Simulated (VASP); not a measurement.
# GaAs (F-43m) in VASP: settings compared

Aim: see how the results for GaAs move with the level of theory and the settings. Levels: r2SCAN, PBE. Tasks: single point.

Everything below comes from runs of VASP 6.6.1. Logs are shortened: lines on timing, memory, paths and dates and some standing lists are left out, and cuts for length are marked.

**1. The cell of the first run**

Symmetry: F-43m, No. 216, cubic system. The conventional cell has a = 5.666 Å, b = 5.666 Å, c = 5.666 Å, α = 90.00°, β = 90.00°, γ = 90.00°. Within 3.2 Å of Ga (site symmetry -43m) lie 4 As at 2.45 Å. As (site symmetry -43m) has 4 Ga at 2.45 Å within 3.2 Å.

**2. Single point, r2SCAN**

File POSCAR:

```
GaAs
1.0
    0.0000000000      2.8330850947      2.8330850947
    2.8330850947      0.0000000000      2.8330850947
    2.8330850947      2.8330850947      0.0000000000
Ga As
1 1
Direct
    0.0000000000      0.0000000000      0.0000000000
    0.2500000000      0.2500000000      0.2500000000
```

File INCAR.step1:

```
PREC     = Accurate       # precision mode
ENCUT    = 550            # plane-wave cutoff, eV
ISMEAR   = 0              # smearing method
SIGMA    = 0.01           # smearing width, eV
LREAL    = False          # projectors in reciprocal space
LASPH    = True           # aspherical terms in the spheres
NELM     = 120            # most SCF steps
NBANDS   = 16             # bands
GGA      = PE             # functional
ALGO     = Normal         # electronic algorithm
EDIFF    = 1E-5           # SCF threshold, eV
LWAVE    = True           # write WAVECAR
LCHARG   = False          # write CHGCAR
GGA_COMPAT= False
```

File INCAR.step2:

```
PREC     = Accurate       # precision mode
ENCUT    = 550            # plane-wave cutoff, eV
EDIFF    = 1E-6           # SCF threshold, eV
ISMEAR   = 0              # smearing method
SIGMA    = 0.01           # smearing width, eV
LREAL    = False          # projectors in reciprocal space
LASPH    = True           # aspherical terms in the spheres
NELM     = 120            # most SCF steps
ALGO     = Normal         # electronic algorithm
ISIF     = 2              # what is computed and relaxed
LWAVE    = False          # write WAVECAR
LCHARG   = False          # write CHGCAR
METAGGA  = R2SCAN         # meta-GGA
LMIXTAU  = True         
NBANDS   = 16             # bands
ISTART   = 1            
GGA_COMPAT= False
```

File KPOINTS:

```
regular mesh
0
Gamma
  2 2 2
```

Potentials or basis: VASP PAW PBE potentials, release 64 (Ga_d, As).

The run is started by

```console
$ cat potpaw_PBE.64/Ga_d/POTCAR potpaw_PBE.64/As/POTCAR > POTCAR
$ cp INCAR.step1 INCAR
$ mpirun -np 1 vasp_std > vasp.out
$ cp INCAR.step2 INCAR
$ mpirun -np 1 vasp_std > vasp.out
```

OUTCAR:

```text
PREC = Accurate
   ENCUT = 550
   EDIFF = 1E-6
   ISMEAR = 0
   LREAL = False
   LASPH = True
   NELM = 120
   ISIF = 2
   METAGGA = R2SCAN
   ISTART = 1

 ion  position               nearest neighbor table
   1  0.000  0.000  0.000-   2 2.45   2 2.45   2 2.45   2 2.45
   2  0.250  0.250  0.250-   1 2.45   1 2.45   1 2.45   1 2.45

  LATTYP: Found a face centered cubic cell.
 ALAT       =     5.6661701894

  Lattice vectors:

 A1 = (   0.0000000000,   2.8330850947,   2.8330850947)
 A2 = (   2.8330850947,   0.0000000000,   2.8330850947)
 A3 = (   2.8330850947,   2.8330850947,   0.0000000000)

Analysis of symmetry for initial positions (statically):
=====================================================================
 Subroutine PRICEL returns:
 Original cell was already a primitive cell.

 Routine SETGRP: Setting up the symmetry group for a
 face centered cubic supercell.

 Subroutine GETGRP returns: Found 24 space group operations
 (whereof 24 operations were pure point group operations)
 out of a pool of 48 trial point group operations.

The static configuration has the point symmetry T_d .

Analysis of symmetry for dynamics (positions and initial velocities):
=====================================================================
 Subroutine PRICEL returns:
 Original cell was already a primitive cell.

 Routine SETGRP: Setting up the symmetry group for a
 face centered cubic supercell.

 Subroutine GETGRP returns: Found 24 space group operations
 (whereof 24 operations were pure point group operations)
 out of a pool of 48 trial point group operations.

The dynamic configuration has the point symmetry T_d .

 Subroutine INISYM returns: Found 24 space group operations
 (whereof 24 operations are pure point group operations),
 and found     1 'primitive' translations

----------------------------------------------------------------------------------------

                                     Primitive cell

  volume of cell :      45.4788

  direct lattice vectors                    reciprocal lattice vectors
     0.000000000  2.833085095  2.833085095    -0.176486051  0.176486051  0.176486051
     2.833085095  0.000000000  2.833085095     0.176486051 -0.176486051  0.176486051
     2.833085095  2.833085095  0.000000000     0.176486051  0.176486051 -0.176486051

  length of vectors
     4.006587364  4.006587364  4.006587364     0.305682807  0.305682807  0.305682807

  position of ions in fractional coordinates (direct lattice)
     0.000000000  0.000000000  0.000000000
     0.250000000  0.250000000  0.250000000

  ion indices of the primitive-cell ions
   primitive index   ion index
                 1           1
                 2           2

----------------------------------------------------------------------------------------

 KPOINTS: regular mesh

Automatic generation of k-mesh.
 Grid dimensions read from file:
 generate k-points for:    2    2    2

 Generating k-lattice:

  Cartesian coordinates                     Fractional coordinates (reciprocal lattice)
    -0.088243025  0.088243025  0.088243025     0.500000000  0.000000000  0.000000000
     0.088243025 -0.088243025  0.088243025     0.000000000  0.500000000  0.000000000
     0.088243025  0.088243025 -0.088243025     0.000000000  0.000000000  0.500000000

  Length of vectors
     0.152841403  0.152841403  0.152841403

  Shift w.r.t. Gamma in fractional coordinates (k-lattice)
     0.000000000  0.000000000  0.000000000

 Subroutine IBZKPT returns following result:
 ===========================================

 Found      3 irreducible k-points:

 Following reciprocal coordinates:
            Coordinates               Weight
  0.000000  0.000000  0.000000      1.000000
  0.500000  0.000000  0.000000      4.000000
  0.500000  0.500000  0.000000      3.000000
   k-points           NKPTS =      3   k-points in BZ     NKDIM =      3   number of bands    NBANDS=     16
   number of dos      NEDOS =    301   number of ions     NIONS =      2
   total plane-waves  NPLWV =  32768
   dimension x,y,z NGX =    32 NGY =   32 NGZ =   32
   dimension x,y,z NGXF=    64 NGYF=   64 NGZF=   64
   ions per type =               1   1
   NGX,Y,Z   is equivalent  to a cutoff of  13.28, 13.28, 13.28 a.u.
   NGXF,Y,Z  is equivalent  to a cutoff of  26.56, 26.56, 26.56 a.u.
 SYSTEM =  unknown system
   PREC   = accura    normal or accurate (medium, high low for compatibility)
   ISTART =      1    job   : 0-new  1-cont  2-samecut
   ICHARG =      0    charge: 1-file 2-atom 10-const
   ISPIN  =      1    spin polarized calculation?
   LNONCOLLINEAR =      F non collinear calculations
   LSORBIT =      F    spin-orbit coupling
   LASPH  =      T    aspherical Exc in radial PAW
   ENCUT  =  550.0 eV  40.42 Ry    6.36 a.u.   7.66  7.66  7.66*2*pi/ulx,y,z
   NELM   =    120;   NELMIN=  2; NELMDL=  0     # of ELM steps
   EDIFF  = 0.1E-05   stopping-criterion for ELM
   LREAL  =      F    real-space projection
   EDIFFG = 0.1E-04   stopping-criterion for IOM
   NSW    =      0    number of steps for IOM
   IBRION =     -1    ionic relax: 0-MD 1-quasi-New 2-CG
   NFREE  =      0    steps in history (QN), initial steepest desc. (CG)
   ISIF   =      2    stress and relaxation
   ISYM   =      2    0-nonsym 1-usesym 2-fastsym
   POTIM  = 0.5000    time-step for ionic-motion
   TEBEG  =    0.0;   TEEND  =   0.0 temperature during run
   PSTRESS=    0.0 pullay stress
   NELECT =      18.0000    total number of electrons
   NUPDOWN=      -1.0000    fix difference up-down
   EMIN   =  10.00;   EMAX   =-10.00  energy-range for DOS
   EFERMI =   0.00;   METHOD = LEGACY
   ISMEAR =     0;   SIGMA  =   0.01  broadening in eV -4-tet -1-fermi 0-gaus
   EFERMI_NEDOS =   21; number of points for ismear=-14 and -15
   IALGO  =     38    algorithm
   IMIX   =      4    mixing-type and parameters
     AMIX     =   0.40;   BMIX     =  1.00
     AMIX_MAG =   1.60;   BMIX_MAG =  1.00
  volume/ion in A,a.u.               =      22.74       153.45
  Fermi-wavevector in a.u.,A,eV,Ry     =   1.201977  2.271407 19.656990  1.444748
  Thomas-Fermi vector in A             =   2.337771
   LORBIT       =      0    0 simple, 1 ext, 2 COOP (PROOUT), +10 PAW based schemes
   METAGGA = R2SCAN    functional components
   LHFCALC =     F    Hartree Fock is set to
   AEXX    =    0.0000 exact exchange contribution
   IVDW    =     0    specifies the selected vdW correction
   LEPSILON=     F    determine dielectric tensor
   LRPA    =     F    only Hartree local field effects (RPA)
 non-spin polarized calculation
 Gauss-broadening in eV      SIGMA  =   0.01
  energy-cutoff  :      550.00
  volume of cell :       45.48
 maximum number of plane-waves:      1363
 NGX is ok and might be reduce to    32
   NGX = 15   NGY = 15   NGZ = 15

 number of electron      18.0000010 magnetization

 Free energy of the ion-electron system (eV)
  ---------------------------------------------------
  ext. energy  EPLUGINS =         0.00000000
  ---------------------------------------------------
  free energy    TOTEN  =       -24.67778945 eV

  energy without entropy =      -24.67778945  energy(sigma->0) =      -24.67778945

 E-fermi :   4.0100     XC(G=0): -10.0650

 val. band max:        3.9386949580   @ k =   0.0000   0.0000   0.0000
 cond. band min:       4.8422726860   @ k =   0.0000   0.0000   0.0000
 fundamental gap:      0.9035777279
 Fermi energy:         4.0099586358

 k-point     1 :       0.0000    0.0000    0.0000
  band No.  band energies     occupation
      1     -11.6693      2.00000
      2     -11.6693      2.00000
      3     -11.6693      2.00000
      4     -11.5875      2.00000
      5     -11.5875      2.00000
      6      -9.2031      2.00000
[... 8 lines left out ...]
     15      14.3696      0.00000
     16      14.3696      0.00000

 k-point     2 :       0.5000    0.0000    0.0000
  band No.  band energies     occupation
      1     -11.7388      2.00000
      2     -11.6495      2.00000
      3     -11.6495      2.00000
      4     -11.5835      2.00000
      5     -11.5835      2.00000
      6      -7.3406      2.00000
[... 8 lines left out ...]
     15      16.2734      0.00000
     16      16.2734      0.00000

 k-point     3 :       0.5000    0.5000    0.0000
  band No.  band energies     occupation
      1     -11.7704      2.00000
      2     -11.6199      2.00000
      3     -11.6199      2.00000
      4     -11.6120      2.00000
      5     -11.5743      2.00000
      6      -6.5345      2.00000
[... 8 lines left out ...]
     15      17.7568      0.00000
     16      17.7855      0.00000

------------------------ aborting loop because EDIFF is reached ----------------------------------------

  FORCE on cell =-STRESS in cart. coord.  units (eV):
  Direction    XX          YY          ZZ          XY          YZ          ZX
  --------------------------------------------------------------------------------------
  -------------------------------------------------------------------------------------
  Total        1.6986537      1.6986537      1.6986537      0.0000000      0.0000000      0.0000000
  in kB       59.8420652     59.8420652     59.8420652      0.0000000      0.0000000      0.0000000
  external PRESSURE =      59.8420652 kB  Pullay stress =       0.0000000 kB

 VOLUME and BASIS-vectors are now :
 -----------------------------------------------------------------------------
  energy-cutoff  :      550.00
  volume of cell :       45.48
      direct lattice vectors                 reciprocal lattice vectors
     0.000000000  2.833085095  2.833085095    -0.176486051  0.176486051  0.176486051
     2.833085095  0.000000000  2.833085095     0.176486051 -0.176486051  0.176486051
     2.833085095  2.833085095  0.000000000     0.176486051  0.176486051 -0.176486051

 POSITION                                       TOTAL-FORCE (eV/Angst)
 -----------------------------------------------------------------------------------
      0.00000      0.00000      0.00000        -0.000000     -0.000000     -0.000000
      1.41654      1.41654      1.41654         0.000000      0.000000      0.000000
 -----------------------------------------------------------------------------------
    total drift:                               -0.000001     -0.000001     -0.000001

  FREE ENERGIE OF THE ION-ELECTRON SYSTEM (eV)
  ---------------------------------------------------
  free  energy   TOTEN  =       -24.6777894509 eV

  energy  without entropy=      -24.6777894509  energy(sigma->0) =      -24.67778945
```

Wall time 31 s (1 thread of Intel Xeon 6975P-C, shared host); peak memory 0.18 GiB.

Results:

- Free energy: -24.6778 eV
- Pressure: 6.0 GPa
- Band gap on the k mesh: 0.90 eV, direct

Levels at points of the mesh, in eV from the valence-band top:
```
           k point  band 7  band 8  band 9  band 10  band 11  band 12
(0.00, 0.00, 0.00)    0.00    0.00    0.00     0.90     3.86     3.86
(0.50, 0.00, 0.00)   -6.89   -1.20   -1.20     1.22     4.81     4.81
(0.50, 0.50, 0.00)   -7.10   -2.81   -2.81     1.55     1.79    10.71
```

Caveat: the k points lie up to 0.96 Å⁻¹ apart; the PAW data sets were made with another functional, which shifts forces and pressure a little. r2SCAN opens gaps a little over a GGA but as a rule still falls short of measured ones.

**3. Single point, r2SCAN**

POSCAR is that of step 2.

File INCAR.step1:

```
SYSTEM = GaAs
PREC = Accurate
ENCUT = 550
ISMEAR = 0
SIGMA = 0.01
LREAL = .FALSE.
LASPH = .TRUE.
NELM = 120
NBANDS = 16
GGA = PE
ALGO = Normal
EDIFF = 1E-5
LWAVE = .TRUE.
LCHARG = .FALSE.
GGA_COMPAT = .FALSE.
```

File INCAR.step2:

```
SYSTEM = GaAs
PREC = Accurate
ENCUT = 550
EDIFF = 1E-6
ISMEAR = 0
SIGMA = 0.01
LREAL = .FALSE.
LASPH = .TRUE.
NELM = 120
ALGO = Normal
ISIF = 2
LWAVE = .FALSE.
LCHARG = .FALSE.
METAGGA = R2SCAN
LMIXTAU = .TRUE.
NBANDS = 16
ISTART = 1
GGA_COMPAT = .FALSE.
```

File KPOINTS:

```
regular mesh
0
G
  2 2 2
  0 0 0
```

Potentials or basis: VASP PAW PBE potentials, release 64 (Ga_d, As).

The run is started by

```console
$ cat potpaw_PBE.64/Ga_d/POTCAR potpaw_PBE.64/As/POTCAR > POTCAR
$ cp INCAR.step1 INCAR
$ mpirun -np 1 vasp_std > vasp.out
$ cp INCAR.step2 INCAR
$ mpirun -np 1 vasp_std > vasp.out
```

It took 32 s on 1 thread of Intel Xeon 6975P-C, shared host; peak memory 0.18 GiB.

It converged, with:

| Property | Result |
| --- | --- |
| Free energy | -24.6778 eV |
| Pressure | 6.0 GPa |
| Band gap on the k mesh | 0.90 eV, direct |

Levels at points of the mesh, in eV from the valence-band top:
| k point | band 7 | band 8 | band 9 | band 10 | band 11 | band 12 |
| --- | --- | --- | --- | --- | --- | --- |
| (0.00, 0.00, 0.00) | 0.00 | 0.00 | 0.00 | 0.90 | 3.86 | 3.86 |
| (0.50, 0.00, 0.00) | -6.89 | -1.20 | -1.20 | 1.22 | 4.81 | 4.81 |
| (0.50, 0.50, 0.00) | -7.10 | -2.81 | -2.81 | 1.55 | 1.79 | 10.71 |

Caveat: the k points lie up to 0.96 Å⁻¹ apart; the PAW data sets were made with another functional, which shifts forces and pressure a little.

**4. Single point, PBE**

File INCAR:

```
SYSTEM = GaAs
PREC = Accurate
ENCUT = 500
EDIFF = 1E-6
ISMEAR = 0
SIGMA = 0.01
LREAL = .FALSE.
LASPH = .TRUE.
NELM = 120
ALGO = Normal
ISIF = 2
LWAVE = .FALSE.
LCHARG = .TRUE.
GGA = PE
LELF = .TRUE.
LVHAR = .TRUE.
NBANDS = 16
GGA_COMPAT = .FALSE.
```

File KPOINTS:

```
Automatic mesh
0
G
  4 4 4
  0 0 0
```

POSCAR is that of step 3.

The run is started by

```console
$ cat potpaw_PBE.64/Ga_d/POTCAR potpaw_PBE.64/As/POTCAR > POTCAR
$ mpirun -np 1 vasp_std > vasp.out
```

It took 13 s on 1 thread of Intel Xeon 6975P-C, shared host; peak memory 0.16 GiB.

Results (log left out):

- Free energy: -8.0796 eV
- Pressure: 3.2 GPa
- Band gap on the k mesh: 0.46 eV, direct

Levels at points of the mesh, in eV from the valence-band top:
```
           k point  band 5  band 6  band 7  band 8  band 9  band 10  band 11  band 12  band 13  band 14
(0.00, 0.00, 0.00)  -14.78  -12.68    0.00    0.00    0.00     0.46     3.69     3.69     3.69     7.56
(0.50, 0.00, 0.00)  -14.77  -10.93   -6.63   -1.14   -1.14     0.96     4.60     4.60     7.73    10.36
(0.50, 0.50, 0.00)  -14.76  -10.19   -6.82   -2.67   -2.67     1.45     1.64    10.09    10.09    10.93
```

Caveat: the k points lie up to 0.48 Å⁻¹ apart.
